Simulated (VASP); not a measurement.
# Al in VASP: single point with r2SCAN

Aim: the single point of Al with r2SCAN.

Everything below comes from runs of VASP 6.6.1. Logs are shortened: lines on timing, memory, paths and dates and some standing lists are left out, and cuts for length are marked.

## Step 1: The cell of the first run

The cell holds a sublattice, 1 atom: a = 2.977 Å, b = 2.977 Å, c = 2.977 Å, α = 90.00°, β = 90.00°, γ = 90.00°.

## Step 2: Single point, r2SCAN

Input file POSCAR:

```
Al
1.0
    2.9773224700      0.0000000000      0.0000000000
    0.0000000000      2.9773224700      0.0000000000
    0.0000000000      0.0000000000      2.9773224700
Al
1
Direct
    0.0000000000      0.0000000000      0.0000000000
```

Input file INCAR.step1:

```
SYSTEM = Al
ALGO = Normal ; EDIFF = 1E-5
ENCUT = 440 ; GGA = PE
GGA_COMPAT = .FALSE. ; ISMEAR = 0
LASPH = .TRUE. ; LCHARG = .FALSE.
LREAL = .FALSE. ; LWAVE = .TRUE.
NBANDS = 8 ; NELM = 120
PREC = Accurate ; SIGMA = 0.1
```

Input file INCAR.step2:

```
SYSTEM = Al
ALGO = Normal ; EDIFF = 1E-6
ENCUT = 440 ; GGA_COMPAT = .FALSE.
ISIF = 2 ; ISMEAR = 0
ISTART = 1 ; LASPH = .TRUE.
LCHARG = .TRUE. ; LELF = .TRUE.
LMIXTAU = .TRUE. ; LREAL = .FALSE.
LVHAR = .TRUE. ; LWAVE = .FALSE.
METAGGA = R2SCAN ; NBANDS = 8
NELM = 120 ; PREC = Accurate
SIGMA = 0.1
```

Input file KPOINTS:

```
k-points
0
G
  12 12 12
  0 0 0
```

Potentials or basis: VASP PAW PBE potentials, release 64 (Al).

Command:

```console
$ cat potpaw_PBE.64/Al/POTCAR > POTCAR
$ cp INCAR.step1 INCAR
$ mpirun -np 1 vasp_std > vasp.out
$ cp INCAR.step2 INCAR
$ mpirun -np 1 vasp_std > vasp.out
```

OUTCAR:

```text
SYSTEM = Al
   EDIFF = 1E-6
   ENCUT = 440
   ISIF = 2
   ISMEAR = 0
   ISTART = 1
   LASPH = .TRUE.
   LREAL = .FALSE.
   METAGGA = R2SCAN
   NELM = 120
   PREC = Accurate

 ion  position               nearest neighbor table
   1  0.000  0.000  0.000-

  LATTYP: Found a simple cubic cell.
 ALAT       =     2.9773224700

  Lattice vectors:

 A1 = (   2.9773224700,   0.0000000000,   0.0000000000)
 A2 = (   0.0000000000,   2.9773224700,   0.0000000000)
 A3 = (   0.0000000000,   0.0000000000,   2.9773224700)

Analysis of symmetry for initial positions (statically):
=====================================================================
 Subroutine PRICEL returns:
 Original cell was already a primitive cell.

 Routine SETGRP: Setting up the symmetry group for a
 simple cubic supercell.

 Subroutine GETGRP returns: Found 48 space group operations
 (whereof 48 operations were pure point group operations)
 out of a pool of 48 trial point group operations.

The static configuration has the point symmetry O_h .

Analysis of symmetry for dynamics (positions and initial velocities):
=====================================================================
 Subroutine PRICEL returns:
 Original cell was already a primitive cell.

 Routine SETGRP: Setting up the symmetry group for a
 simple cubic supercell.

 Subroutine GETGRP returns: Found 48 space group operations
 (whereof 48 operations were pure point group operations)
 out of a pool of 48 trial point group operations.

The dynamic configuration has the point symmetry O_h .

 Subroutine INISYM returns: Found 48 space group operations
 (whereof 48 operations are pure point group operations),
 and found     1 'primitive' translations

----------------------------------------------------------------------------------------

                                     Primitive cell

  volume of cell :      26.3923

  direct lattice vectors                    reciprocal lattice vectors
     2.977322470  0.000000000  0.000000000     0.335872251  0.000000000  0.000000000
     0.000000000  2.977322470  0.000000000     0.000000000  0.335872251  0.000000000
     0.000000000  0.000000000  2.977322470     0.000000000  0.000000000  0.335872251

  length of vectors
     2.977322470  2.977322470  2.977322470     0.335872251  0.335872251  0.335872251

  position of ions in fractional coordinates (direct lattice)
[... 77 lines left out ...]
   EDIFF  = 0.1E-05   stopping-criterion for ELM
   LREAL  =      F    real-space projection
   EDIFFG = 0.1E-04   stopping-criterion for IOM
   NSW    =      0    number of steps for IOM
   IBRION =     -1    ionic relax: 0-MD 1-quasi-New 2-CG
   NFREE  =      0    steps in history (QN), initial steepest desc. (CG)
   ISIF   =      2    stress and relaxation
   ISYM   =      2    0-nonsym 1-usesym 2-fastsym
   POTIM  = 0.5000    time-step for ionic-motion
   TEBEG  =    0.0;   TEEND  =   0.0 temperature during run
   PSTRESS=    0.0 pullay stress
   NELECT =       3.0000    total number of electrons
   NUPDOWN=      -1.0000    fix difference up-down
   EMIN   =  10.00;   EMAX   =-10.00  energy-range for DOS
   EFERMI =   0.00;   METHOD = LEGACY
   ISMEAR =     0;   SIGMA  =   0.10  broadening in eV -4-tet -1-fermi 0-gaus
   EFERMI_NEDOS =   21; number of points for ismear=-14 and -15
   IALGO  =     38    algorithm
   IMIX   =      4    mixing-type and parameters
     AMIX     =   0.40;   BMIX     =  1.00
     AMIX_MAG =   1.60;   BMIX_MAG =  1.00
  volume/ion in A,a.u.               =      26.39       178.10
  Fermi-wavevector in a.u.,A,eV,Ry     =   0.793030  1.498609  8.556648  0.628896
  Thomas-Fermi vector in A             =   1.898885
   LORBIT       =      0    0 simple, 1 ext, 2 COOP (PROOUT), +10 PAW based schemes
   METAGGA = R2SCAN    functional components
   LHFCALC =     F    Hartree Fock is set to
   AEXX    =    0.0000 exact exchange contribution
   IVDW    =     0    specifies the selected vdW correction
   LEPSILON=     F    determine dielectric tensor
   LRPA    =     F    only Hartree local field effects (RPA)
 non-spin polarized calculation
 Gauss-broadening in eV      SIGMA  =   0.10
  energy-cutoff  :      440.00
  volume of cell :       26.39
 maximum number of plane-waves:       568
   NGX = 11   NGY = 11   NGZ = 11

 number of electron       3.0000000 magnetization

 Free energy of the ion-electron system (eV)
  ---------------------------------------------------
  ext. energy  EPLUGINS =         0.00000000
  ---------------------------------------------------
  free energy    TOTEN  =        -6.03751772 eV

  energy without entropy =       -6.03566992  energy(sigma->0) =       -6.03659382

 E-fermi :   3.5218     XC(G=0):  -8.9894

 val. band max:        3.5147721985   @ k =   0.5000   0.5000   0.1667
 cond. band min:       3.5246678761   @ k =   0.5000   0.5000   0.2500
 fundamental gap:      0.0098956776
 Fermi energy:         3.5217545196

 k-point     1 :       0.0000    0.0000    0.0000
  band No.  band energies     occupation
      1      -5.0830      2.00000
      2      11.3364      0.00000
      3      11.3364      0.00000
      4      11.3872      0.00000
      5      11.3872      0.00000
      6      11.3872      0.00000
      7      17.3164      0.00000
      8      25.2621      0.00000
[... 243 lines left out ...]
 k-point    24 :       0.4167    0.3333    0.0000
  band No.  band energies     occupation
      1      -0.3275      2.00000
      2       2.8237      2.00000
      3       5.5410      0.00000
      4       9.3475      0.00000
      5      15.2090      0.00000
      6      18.0351      0.00000
      7      18.9062      0.00000
      8      20.8019      0.00000

 [... further k-points ...]

------------------------ aborting loop because EDIFF is reached ----------------------------------------

  FORCE on cell =-STRESS in cart. coord.  units (eV):
  Direction    XX          YY          ZZ          XY          YZ          ZX
  --------------------------------------------------------------------------------------
  -------------------------------------------------------------------------------------
  Total       -1.4720804     -1.4720804     -1.4720804      0.0000000      0.0000000      0.0000000
  in kB      -89.3643893    -89.3643893    -89.3643893      0.0000000      0.0000000      0.0000000
  external PRESSURE =     -89.3643893 kB  Pullay stress =       0.0000000 kB

 VOLUME and BASIS-vectors are now :
 -----------------------------------------------------------------------------
  energy-cutoff  :      440.00
  volume of cell :       26.39
      direct lattice vectors                 reciprocal lattice vectors
     2.977322470  0.000000000  0.000000000     0.335872251  0.000000000  0.000000000
     0.000000000  2.977322470  0.000000000     0.000000000  0.335872251  0.000000000
     0.000000000  0.000000000  2.977322470     0.000000000  0.000000000  0.335872251

 POSITION                                       TOTAL-FORCE (eV/Angst)
 -----------------------------------------------------------------------------------
      0.00000      0.00000      0.00000         0.000000      0.000000      0.000000
 -----------------------------------------------------------------------------------
    total drift:                               -0.000000      0.000000      0.000000

  FREE ENERGIE OF THE ION-ELECTRON SYSTEM (eV)
  ---------------------------------------------------
  free  energy   TOTEN  =        -6.0375177193 eV

  energy  without entropy=       -6.0356699223  energy(sigma->0) =       -6.03659382
```

Run time: 52 s. Hardware: 1 thread of Intel Xeon 8481C, shared host; peak memory 0.12 GiB.

What came out:

```
Free energy            : -6.0375 eV
Pressure               : -8.9 GPa
Band gap on the k mesh : zero (an odd number of electrons rules out a gap without spin polarisation)
```

Caveat: the PAW data sets were made with another functional, which shifts forces and pressure a little.
